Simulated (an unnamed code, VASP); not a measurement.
**Pb in VASP and in the unnamed code**

Contents of POSCAR:

```
Pb
1.0
    0.0000000000      2.4750200000      2.4750200000
    2.4750200000      0.0000000000      2.4750200000
    2.4750200000      2.4750200000      0.0000000000
Pb
1
Direct
    0.0000000000      0.0000000000      0.0000000000
```

File INCAR.step1:

```
SYSTEM = Pb
PREC = Accurate
ENCUT = 400
EDIFF = 1E-5
ISMEAR = -1
SIGMA = 0.1
LREAL = .FALSE.
LASPH = .TRUE.
NELM = 120
ALGO = Normal
ISIF = 2
LWAVE = .TRUE.
LCHARG = .FALSE.
GGA = PE
NBANDS = 13
GGA_COMPAT = .FALSE.
```

Contents of INCAR.step2:

```
SYSTEM = Pb
PREC = Accurate
ENCUT = 400
EDIFF = 1E-6
ISMEAR = -1
SIGMA = 0.1
LREAL = .FALSE.
LASPH = .TRUE.
NELM = 120
ALGO = Normal
ISIF = 2
LWAVE = .FALSE.
LCHARG = .FALSE.
GGA = PE
LHFCALC = .TRUE.
AEXX = 0.25
HFSCREEN = 0.3
PRECFOCK = Normal
ISTART = 1
NBANDS = 13
GGA_COMPAT = .FALSE.
```

KPOINTS

```
regular mesh
0
G
  7 7 7
  0 0 0
```

File input.yaml:

```yaml
crystal:
  lattice: { a: 4.95004, b: 4.95004, c: 4.95004, alpha: 90.0, beta: 90.0, gamma: 90.0 }
  space_group: 225
  reduce_to_primitive: true
  atoms:
    - { symbol: Pb, wyckoff: "4a", position: [0.0, 0.0, 0.0] }
hamiltonian:
  xc: { exchange: pbe, correlation: pbe, exx: { coeff: 0.25, omega: 0.3 } }
  pseudopotentials: { kind: paw }
kpoints:
  mp_grid: { grid: [7, 7, 7] }
scf:
  occupations: { method: fermi_dirac, width: 0.1 }
output:
  forces: true
  stress: true
  eigenvalues: true
  bader: true
  populations: intrinsic
```

Alike in both runs: functional PBE-based screened hybrid with a share of 0.25 of exact exchange and HFSCREEN = 0.3; k mesh 7 × 7 × 7; occupations fermi-dirac, width 0.1 eV; no spin polarisation.

|  | VASP | unnamed code |
| --- | --- | --- |
| version | VASP 6.6.1 | unnamed code |
| potentials or method | VASP PAW PBE potentials, release 64 (Pb_d) | unnamed-code PAW |
| plane-wave cutoff (eV) | 400 | 420 |
| valence electrons in the cell | 14 | 14 |
| task | single point | atomic charges |

```tsv
	VASP	unnamed code	unnamed code less VASP
gap on the k mesh at the Fermi level (eV)	none	none	-
pressure (GPa)	1.7	1.8	+0.08
```

VASP's potentials were made for PBE, not for PBE-based screened hybrid. A gap of «none» marks a metal or a gap that the smearing closes.

Neither program's run includes spin-orbit coupling.

How long it took:

|  | VASP | unnamed code |
| --- | --- | --- |
| wall time | not given | 26 s |
| run on | 1 core | 1 thread |
| processor | AMD EPYC 7R13 (Zen 3) | Arm Neoverse V2 |
| launch command | `mpirun -np 1 vasp_std > vasp.out` | `dft run input.yaml --threads 1 --pin off --max-ram 2560MiB --backend cpu --events-out ev --progress --plain --runs-dir out` |

Each time is that of a single run on a shared host, so it is rough. A time includes anything else that the run computed. The unnamed code was a development build.
